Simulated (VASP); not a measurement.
Wanted: the native input for a VASP 6.6.1 run.

* Task: relaxation of cell and atoms
* Functional: PBE
* Potentials or basis: VASP PAW PBE potentials, release 64 (Na_pv, Tb_3, Sc_sv, Fe, O), 4f in core
* Cutoff: 600 eV
* k mesh: 8 × 8 × 4
* Occupations: gaussian, width 0.1 eV
* Spin: collinear spin
* Starting moments: [0.0, 0.0, 0.0, 0.0, 0.0, 2.66, 0.21, 0.26, 0.26, 0.21, 0.0, 0.0, 0.0, 0.0, 0.0] μB
* Dipole correction: no
* Further INCAR settings: ALGO = Normal; EDIFF = 1e-07; IBRION = 2; EDIFFG = -0.01; NSW = 100; ISIF = 3

The structure of NaTb2Sc2FeO9 lies in POSCAR:

```
NaTb2Sc2FeO9
1.0
    3.8681478155      0.0000000000      0.0000000000
    0.0000000000      3.8681478155      0.0000000000
    0.0000000000      0.0000000000     12.3688711898
Na Tb Sc Fe O
1 2 2 1 9
Direct
    0.0000000000      0.0000000000      0.5000000000
    0.0000000000      0.0000000000      0.8214367893
    0.0000000000      0.0000000000      0.1785632107
    0.5000000000      0.5000000000      0.3370417595
    0.5000000000      0.5000000000      0.6629582405
    0.5000000000      0.5000000000      0.0000000000
    0.0000000000      0.5000000000      0.0000000000
    0.5000000000      0.5000000000      0.8570867995
    0.5000000000      0.5000000000      0.1429132005
    0.5000000000      0.0000000000      0.0000000000
    0.0000000000      0.5000000000      0.2878894055
    0.0000000000      0.5000000000      0.7121105945
    0.5000000000      0.5000000000      0.5000000000
    0.5000000000      0.0000000000      0.2878894055
    0.5000000000      0.0000000000      0.7121105945
```

One way to write it, as run:

INCAR

```
SYSTEM = NaTb2Sc2FeO9
PREC = Accurate ; ENCUT = 600
EDIFF = 1E-7 ; ISMEAR = 0
SIGMA = 0.1 ; LREAL = .FALSE.
LASPH = .TRUE. ; NELM = 200
ALGO = Normal ; ISIF = 3
LWAVE = .FALSE. ; LCHARG = .FALSE.
ISPIN = 2 ; MAGMOM = 0 0 0 0 0 2.66 0.21 0.26 0.26 0.21 0 0 0 0 0
LORBIT = 11 ; LMAXMIX = 6
GGA = PE ; IBRION = 2
NSW = 100 ; EDIFFG = -0.01
GGA_COMPAT = .FALSE. ; NELMIN = 4
KPAR = 4
```

KPOINTS

```
Automatic mesh
0
G
  8 8 4
  0 0 0
```

Potentials or basis: VASP PAW PBE potentials, release 64 (Na_pv, Tb_3, Sc_sv, Fe, O), 4f in core.

The run is started by

```sh
$ cat potpaw_PBE.64/Na_pv/POTCAR potpaw_PBE.64/Tb_3/POTCAR potpaw_PBE.64/Sc_sv/POTCAR potpaw_PBE.64/Fe/POTCAR potpaw_PBE.64/O/POTCAR > POTCAR
$ mpirun -np 4 vasp_std > vasp.out
```

Results of the run:

| Item | Value |
| --- | --- |
| Relaxed volume | 12.36 Å³/atom |
| Relaxed cell | a = 3.864 Å, b = 3.864 Å, c = 12.414 Å, α = 90.00°, β = 90.00°, γ = 90.00° |
| Space group after relaxing (to 0.1 Å) | P4/mmm (No. 123) |
| Energy gained by relaxing | 0.1 meV/atom |
| Ionic steps | 8 |
| Pressure after relaxing | 0.0 GPa |
| Largest force after relaxing | 0.005 eV/Å |
| Net moment | 3.59 μB per cell |
| Site moments | Na -0.00; Tb +0.01; Sc +0.00; Fe +2.51; O +0.14, +0.22, +0.02, +0.00 (each value once) μB |
| Valence electrons inside the program's atomic spheres | Na 6.01; Tb 7.68; Sc 9.73; Fe 7.35; O 4.94, 4.98, 5.08, 5.00 (each value once) |

Caveat: the magnetic or orbital state may not be the lowest; a cell with one magnetic atom can't hold antiferromagnetic order, which such compounds often take.

It took 42 min on 4 MPI ranks on Intel(R) Xeon(R) Platinum 8488C (Sapphire Rapids), with other jobs on the host, peak memory 1.1 GiB a rank.
